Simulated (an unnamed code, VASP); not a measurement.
## NiSb2: VASP beside the unnamed code

```
CELL_PARAMETERS angstrom
5.89216 0.00000 0.00000
0.00000 5.89216 0.00000
0.00000 0.00000 3.98635
ATOMIC_POSITIONS crystal
Ni 0.00000 0.00000 0.00000
Ni 0.50000 0.50000 0.50000
Sb 0.29961 0.29961 0.00000
Sb 0.20039 0.79961 0.50000
Sb 0.70039 0.70039 0.00000
Sb 0.79961 0.20039 0.50000
```

Alike in both runs: functional PBE; k mesh 4 × 4 × 4; occupations gaussian, width 0.1 eV; no spin polarisation.

The unnamed code relaxed the structure, and its values are those at the end. VASP's run is a single point on that final structure, the one shown.

|  | VASP | unnamed code |
| --- | --- | --- |
| version | VASP 6.6.1 | unnamed code |
| potentials or method | VASP PAW PBE potentials, release 64 (Ni, Sb) | scalar-relativistic, plane waves, PAW |
| plane-wave cutoff (eV) | 520 | 420 |
| valence electrons in the cell | 40 | 96 |

The unnamed code gave:

* gap on the k mesh at the Fermi level (eV): none
* pressure (GPa): 0.0
* rms of the force components (eV/Å): 0.006

Task: What did VASP give for the same quantities?

Result: gap on the k mesh at the Fermi level (eV): none; pressure (GPa): -0.2; rms of the force components (eV/Å): 0.007.

A gap of «none» marks a metal or a gap that the smearing closes. VASP's potentials hold 40 valence electrons a cell and the unnamed code's 96, so a difference there can come from the potentials and not from the codes.

The k mesh is coarse, so the values compare programs but aren't converged. Spin-orbit coupling is off throughout.

Cost of the runs:

- unnamed code: 27 s of wall time on 1 thread of an Intel Xeon Platinum 8581C (Emerald Rapids), started by `dft run input.yaml --threads 1 --pin off --max-ram 2560MiB --backend cpu --events-out ev --progress --plain --runs-dir out`.

Each time is that of a single run on a host shared with other jobs, which can slow it. The unnamed code's time covers its whole relaxation, of 5 steps. The unnamed code was a development build. These times show the scale of the cost.
